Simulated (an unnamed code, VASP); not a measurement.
# Two plane-wave programs on BN

```
B N
1.0
     2.20791   -1.28120    0.02652
    -2.18755   -3.80873    0.03837
     0.58760    1.37779   -8.25494
B N
4 4
Direct
  0.96742 0.02526 0.99253
  0.50197 0.02245 0.49967
  0.48715 0.48801 0.98097
  0.06734 0.51080 0.49883
  0.99896 0.64400 0.00532
  0.50162 0.60964 0.50950
  0.48631 0.20061 0.01054
  0.98923 0.16411 0.49723
```

Change from the starting cell: cell x4, atoms moved at random (sigma 0.1 Å) and cell strained at random (1.5 %), then relaxed without symmetry.

Alike in both runs: task relaxation of cell and atoms; functional PBE; k mesh 6 × 4 × 2; occupations gaussian, width 0.1 eV; no spin polarisation.

```csv
,VASP,unnamed code
version,VASP 6.6.1,unnamed code
potentials or method,"VASP PAW PBE potentials, release 64 (B_h, N_h)","scalar-relativistic, plane waves, PAW"
plane-wave cutoff (eV),1330,420
valence electrons in the cell,32,32
```

VASP gave:

- gap on the k mesh at the Fermi level, each at its own relaxed structure (eV): 4.42
- relaxed volume (Å³/atom): 11.19
- relaxed length of the cell vector where the two differ most in proportion (Å): 8.338

Question: What did the unnamed code give for the same quantities?

Answer: gap on the k mesh at the Fermi level, each at its own relaxed structure (eV): 4.39; relaxed volume (Å³/atom): 11.34; relaxed length of the cell vector where the two differ most in proportion (Å): 8.444.

How long it took:

- unnamed code: 48 s of wall time on 1 thread of an Intel Xeon Platinum 8488C (Sapphire Rapids), started by `dft run input.yaml --threads 1 --pin off --max-ram 2048MiB --backend cpu --events-out ev --progress --plain --runs-dir out`.

Each time is that of a single run on a host shared with other jobs, which can slow it. The unnamed code's time covers its whole relaxation, of 7 steps. The unnamed code was a development build. These times show the scale of the cost.
